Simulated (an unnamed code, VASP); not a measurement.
One calculation of Ti2W3, two programs

File INCAR:

```
SYSTEM = Ti2W3
  PREC = Accurate
  ENCUT = 520
  EDIFF = 1E-7
  ISMEAR = 0
  SIGMA = 0.1
  LREAL = .False.
  LASPH = .True.
  NELM = 100
  ALGO = Fast
  ISIF = 2
  LWAVE = .False.
  LCHARG = .False.
  GGA = PE
  NBANDS = 41
```

KPOINTS

```
regular mesh
0
Gamma
  6 6 6
  0 0 0
```

The input POSCAR:

```
Ti2W3
1.0
    2.2495058000      1.2987528000      4.5992328000
   -2.2495058000      1.2987528000      4.5992328000
    0.0000000000     -2.5975055000      4.5992328000
Ti W
2 3
Direct
    0.7968960000      0.7968960000      0.7968960000
    0.2031040000      0.2031040000      0.2031040000
    0.4029490000      0.4029490000      0.4029490000
    0.5970510000      0.5970510000      0.5970510000
    0.0000000000      0.0000000000      0.0000000000
```

Input for the unnamed code:

```yaml
crystal:
  lattice:
    - [2.2495058, 1.2987528, 4.5992328]
    - [-2.2495058, 1.2987528, 4.5992328]
    - [0.0, -2.5975055, 4.5992328]
  atoms:
    - { symbol: Ti, position: [0.796896, 0.796896, 0.796896] }
    - { symbol: Ti, position: [0.203104, 0.203104, 0.203104] }
    - { symbol: W, position: [0.402949, 0.402949, 0.402949] }
    - { symbol: W, position: [0.597051, 0.597051, 0.597051] }
    - { symbol: W, position: [0.0, 0.0, 0.0] }
basis:
  ecutwfc: 420
kpoints:
  mp_grid: { grid: [6, 6, 6] }
hamiltonian:
  xc: pbe
scf:
  occupations: { method: gaussian, width: 0.1 }
  lower_state_search: "off"
output:
  forces: true
  stress: true
  eigenvalues: true
```

Alike in both runs: task single point; functional PBE; k mesh 6 × 6 × 6; occupations gaussian, width 0.1 eV; no spin polarisation.

|  | VASP | unnamed code |
| --- | --- | --- |
| version | VASP 6.6.1 | unnamed code |
| potentials or method | VASP PAW PBE potentials, release 64 (Ti_sv, W_sv) | scalar-relativistic, plane waves, PAW |
| plane-wave cutoff (eV) | 520 | 420 |
| valence electrons in the cell | 66 | 66 |

```tsv
	VASP	unnamed code	unnamed code less VASP
gap on the k mesh at the Fermi level (eV)	none	none	-
pressure (GPa)	0.1	0.0	-0.12
traceless stress, the component that is largest in VASP (GPa)	-0.32	-0.33	-0.009
rms of the force components (eV/Å)	0.013	0.009	-0.0040
```

Atom by atom the forces differ by 0.005 eV/Å (rms over components). A gap of «none» marks a metal or a gap that the smearing closes.

Neither program's run includes spin-orbit coupling.

Run times:

- unnamed code: 4.4 s of wall time on 1 thread of an Intel Xeon Platinum 8375C (Ice Lake), started by `dft run input.yaml --threads 1 --pin off --max-ram 3072MiB --backend cpu --events-out ev --progress --plain --runs-dir out`.

Each run was timed once on a host shared with other jobs, which can slow it. A run may also have computed things that aren't shown. The unnamed code was a development build. These times show the scale of the cost.
